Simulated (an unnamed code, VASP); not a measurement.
**Two plane-wave programs on TiTe2**

Contents of INCAR:

```
SYSTEM = TiTe2
PREC = Accurate
ENCUT = 520
EDIFF = 1E-7
ISMEAR = -1
SIGMA = 0.02
LREAL = .FALSE.
LASPH = .TRUE.
NELM = 60
ALGO = Normal
ISIF = 2
LWAVE = .FALSE.
LCHARG = .TRUE.
LDIPOL = .TRUE.
IDIPOL = 3
DIPOL = 0.5 0.5 0.285
GGA = PE
LELF = .TRUE.
LVHAR = .TRUE.
LVACPOTAV = .TRUE.
NBANDS = 19
```

The input KPOINTS:

```
regular mesh
0
G
  12 12 1
  0 0 0
```

Contents of POSCAR:

```
TiTe2
1.0
    3.7673810846      0.0000000000      0.0000000000
   -1.8836905423      3.2626477250      0.0000000000
    0.0000000000      0.0000000000     31.5739865632
Ti Te
1 2
Direct
    0.3333333333      0.6666666667      0.2850447783
    0.6666666667      0.3333333333      0.3408505278
    0.6666666667      0.3333333333      0.2292390288
```

Input for the unnamed code:

```yaml
crystal:
  lattice:
    - [3.7673810846, 0.0, 0.0]
    - [-1.8836905423, 3.262647725, 0.0]
    - [0.0, 0.0, 31.5739865632]
  atoms:
    - { symbol: Ti, position: [0.3333333333, 0.6666666667, 0.2850447783] }
    - { symbol: Te, position: [0.6666666667, 0.3333333333, 0.3408505278] }
    - { symbol: Te, position: [0.6666666667, 0.3333333333, 0.2292390288] }
  periodic: [true, true, false]
kpoints:
  mp_grid: { grid: [12, 12, 1] }
  band_path:
    path:
      - [0, 0, 0]
      - [0.5, 0, 0]
      - [0.3333333333333, 0.3333333333333, 0]
      - [0, 0, 0]
    npoints: 10
hamiltonian:
  xc: pbe
scf:
  occupations: { method: fermi_dirac, width: 0.02 }
  n_extra_bands: 4
output:
  forces: true
  stress: true
  eigenvalues: true
  write_density: true
  write_potential: true
  elf: true
  volumetric_format: npy
```

Alike in both runs: task single point; functional PBE; k mesh 12 × 12 × 1; occupations fermi-dirac, width 0.02 eV; no spin polarisation.

```csv
,VASP,unnamed code
version,VASP 6.6.1,unnamed code
potentials or method,"VASP PAW PBE potentials, release 64 (Ti_sv, Te)","plane waves, PAW"
plane-wave cutoff (eV),520,420
valence electrons in the cell,24,44
```

```tsv
	VASP	unnamed code	unnamed code less VASP
rms of the force components (eV/Å)	0.098	0.091	-0.0073
```

Atom by atom the forces differ by 0.007 eV/Å (rms over components). The functional is the same, so the differences come from potentials, cutoffs and numerics. VASP's potentials hold 24 valence electrons a cell and the unnamed code's 44, so a difference there can come from the potentials and not from the codes.

Spin-orbit coupling is off throughout.

How long it took:

|  | unnamed code | VASP |
| --- | --- | --- |
| wall time | 13 s | not given |
| run on | 2 threads | 1 core |
| processor | AMD EPYC 7R13 (Zen 3) | Intel Xeon Platinum 8375C (Ice Lake) |
| launch command | `dft run input.yaml --threads 2 --pin off --max-ram 20275MiB --backend cpu --events-out ev --progress --plain --runs-dir out` | `mpirun -np 1 vasp_std > vasp.out` |

Each run was timed once on a shared host, so it is rough. A time includes anything else that the run computed. The unnamed code was a development build. These times show the scale of the cost.
